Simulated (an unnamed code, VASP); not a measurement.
## Two plane-wave programs on MoS2

INCAR

```
SYSTEM = MoS2
PREC = Accurate
ENCUT = 520
EDIFF = 1E-8
ISMEAR = -1
SIGMA = 0.05
LREAL = .False.
LASPH = .True.
NELM = 100
ALGO = Normal
ISIF = 2
LWAVE = .False.
LCHARG = .False.
GGA = PE
LEFG = .True.
NBANDS = 20
```

File KPOINTS:

```
regular mesh
0
Gamma
  13 13 13
  0 0 0
```

The input POSCAR:

```
MoS2
1.0
    1.5762110184      0.9100258558      6.1028504825
   -1.5762110184      0.9100258558      6.1028504825
    0.0000000000     -1.8200517116      6.1028504825
Mo S
1 2
Direct
    0.0000000000      0.0000000000      0.0000000000
    0.7484000000      0.7484000000      0.7484000000
    0.5849000000      0.5849000000      0.5849000000
```

Input for the unnamed code:

```yaml
crystal:
  lattice:
    - [1.5762110184, 0.9100258558, 6.1028504825]
    - [-1.5762110184, 0.9100258558, 6.1028504825]
    - [0.0, -1.8200517116, 6.1028504825]
  atoms:
    - { symbol: Mo, position: [0.0, 0.0, 0.0] }
    - { symbol: S, position: [0.7484, 0.7484, 0.7484] }
    - { symbol: S, position: [0.5849, 0.5849, 0.5849] }
kpoints:
  mp_grid: { grid: [13, 13, 13] }
scf:
  occupations: { method: fermi_dirac, width: 0.05 }
hamiltonian:
  xc: pbe
  pseudopotentials: { kind: paw }
output:
  forces: true
  stress: true
  eigenvalues: true
  efg: { contact_densities: true }
```

Change from the starting cell: volume scaled by 0.99, PAW files.

Alike in both runs: task electric field gradients; functional PBE; k mesh 13 × 13 × 13; occupations fermi-dirac, width 0.05 eV; no spin polarisation.

|  | VASP | unnamed code |
| --- | --- | --- |
| version | VASP 6.6.1 | unnamed code |
| potentials or method | VASP PAW PBE potentials, release 64 (Mo_sv, S) | PAW with the unnamed code's default frozen-core files, scalar-relativistic |
| plane-wave cutoff (eV) | 520 | 420 |
| valence electrons in the cell | 26 | 26 |

VASP gave:

| Item | Value |
| --- | --- |
| pressure (GPa) | 10.9 |
| traceless stress, the component that is largest in VASP (GPa) | 4.77 |
| rms of the force components (eV/Å) | 0.690 |
| size of Vzz on the site where it differs most (V/Å²) | 94.5 |

Problem. Which values does the unnamed code return?

Solution. Pressure (GPa): 11.1; traceless stress, the component that is largest in VASP (GPa): 4.83; rms of the force components (eV/Å): 0.699; size of Vzz on the site where it differs most (V/Å²): 91.9.

Atom by atom the forces differ by 0.009 eV/Å (rms over components). With one functional, cell and mesh, what is left measures potentials, basis and numerics.

Time and hardware:

|  | unnamed code | VASP |
| --- | --- | --- |
| wall time | 14 s | not given |
| run on | 1 thread | 1 core |
| processor | Intel Xeon Platinum 8488C (Sapphire Rapids) | Intel Xeon Platinum 8559C (Emerald Rapids) |
| launch command | `dft run input.yaml --threads 1 --pin off --max-ram 4096MiB --backend cpu --events-out ev --progress --plain --runs-dir out` | `mpirun -np 1 vasp_std > vasp.out` |

Each time is that of a single run on a host shared with other jobs, which can slow it. A run may also have computed things that aren't shown. The unnamed code was a development build. These times show the scale of the cost.
